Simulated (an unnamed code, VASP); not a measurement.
One calculation of C, two programs

File INCAR:

```
PREC = Accurate ; ENCUT = 910
EDIFF = 1E-6 ; ISMEAR = 0
SIGMA = 0.05 ; LREAL = F
LASPH = T ; NELM = 120
ALGO = Normal ; ISIF = 2
LWAVE = F ; LCHARG = F
GGA = CA ; NBANDS = 11
GGA_COMPAT = F
```

KPOINTS

```
regular mesh
0
Gamma
  12 12 12
```

The input POSCAR:

```
C
1.0
    0.0000000000      1.8528137914      1.6423341447
    1.8528137914      0.0000000000      1.6423341447
    1.8528137914      1.8528137914      0.0000000000
C
2
Direct
    0.5000000000      0.5000000000      0.5000000000
    0.7500000000      0.7500000000      0.7500000000
```

Input for the unnamed code:

```yaml
crystal:
  lattice:
    - [0.0, 1.8528137914, 1.6423341447]
    - [1.8528137914, 0.0, 1.6423341447]
    - [1.8528137914, 1.8528137914, 0.0]
  atoms:
    - { symbol: C, position: [0.5, 0.5, 0.5] }
    - { symbol: C, position: [0.75, 0.75, 0.75] }
basis:
  ecutwfc: 520.0
kpoints:
  mp_grid: { grid: [12, 12, 12] }
hamiltonian:
  xc: lda
  pseudopotentials: { kind: paw, paw: { folder: soft_1 } }
scf:
  occupations: { method: gaussian, width: 0.05 }
output:
  forces: true
  stress: true
  eigenvalues: true
```

Alike in both runs: task single point; functional LDA; k mesh 12 × 12 × 12; occupations gaussian, width 0.05 eV; no spin polarisation.

```csv
,VASP,unnamed code
version,VASP 6.6.1,unnamed code
potentials or method,"VASP PAW LDA potentials, release 64 (C_h), cutoff 910 eV","scalar-relativistic, plane waves, PAW"
valence electrons in the cell,8,8
```

```csv
,VASP,unnamed code,unnamed code less VASP
gap on the k mesh at the Fermi level (eV),1.22,1.23,+0.009
least direct gap on the mesh (eV),3.66,3.66,-0.002
```

LDA's correlation is that of Perdew and Zunger in VASP and of Perdew and Wang (1992) in the unnamed code.

Noted on VASP's run: the cutoff is short for stress, so the pressure is rough.

Cost of the runs:

- unnamed code: 1.2 s of wall time on 1 thread of an Arm Neoverse V2, started by `dft run input.yaml --threads 1 --pin off --max-ram 2048MiB --backend cpu --events-out ev --progress --plain --runs-dir out`.

Each run was timed once on a shared host, so it is rough. A run may also have computed things that aren't shown. The unnamed code was a development build.
